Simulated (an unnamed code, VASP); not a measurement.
## One calculation of CuI, two programs

```xyz
2
Lattice="0.0000 3.0315 3.0315 3.0315 0.0000 3.0315 3.0315 3.0315 0.0000" Properties=species:S:1:pos:R:3 pbc="T T T"
I     0.0000    0.0000    0.0000
Cu    4.5473    4.5473    4.5473
```

Alike in both runs: functional LDA; k mesh 8 × 8 × 8; occupations fermi-dirac, width 0.05 eV; no spin polarisation.

|  | VASP | unnamed code |
| --- | --- | --- |
| version | VASP 6.6.1 | unnamed code |
| potentials or method | VASP PAW LDA potentials, release 64 (I, Cu), cutoff 520 eV | all-electron LAPW, scalar-relativistic |
| task | single point | band structure |

|  | VASP | unnamed code | unnamed code less VASP |
| --- | --- | --- | --- |
| gap on the k mesh at the Fermi level (eV) | 1.00 | 0.94 | -0.057 |
| least direct gap on the mesh (eV) | 1.00 | 0.94 | -0.057 |
| pressure (GPa) | -4.3 | -4.4 | -0.10 |

LDA's correlation is that of Perdew and Zunger in VASP and of Perdew and Wang (1992) in the unnamed code. The unnamed code ran all-electron here, and VASP with PAW potentials.

Neither program's run includes spin-orbit coupling.

Cost of the runs:

|  | VASP | unnamed code |
| --- | --- | --- |
| wall time | not given | 20 s |
| run on | 1 core | 1 thread |
| processor | Intel Xeon 8259CL | Intel Xeon Platinum 8375C (Ice Lake) |
| launch command | `mpirun -np 1 vasp_std > vasp.out` | `dft run input.yaml --threads 1 --pin off --max-ram 3072MiB --backend cpu --events-out ev --progress --plain --runs-dir out` |

Each time is that of a single run on a host shared with other jobs, which can slow it. A time includes anything else that the run computed. The unnamed code was a development build.
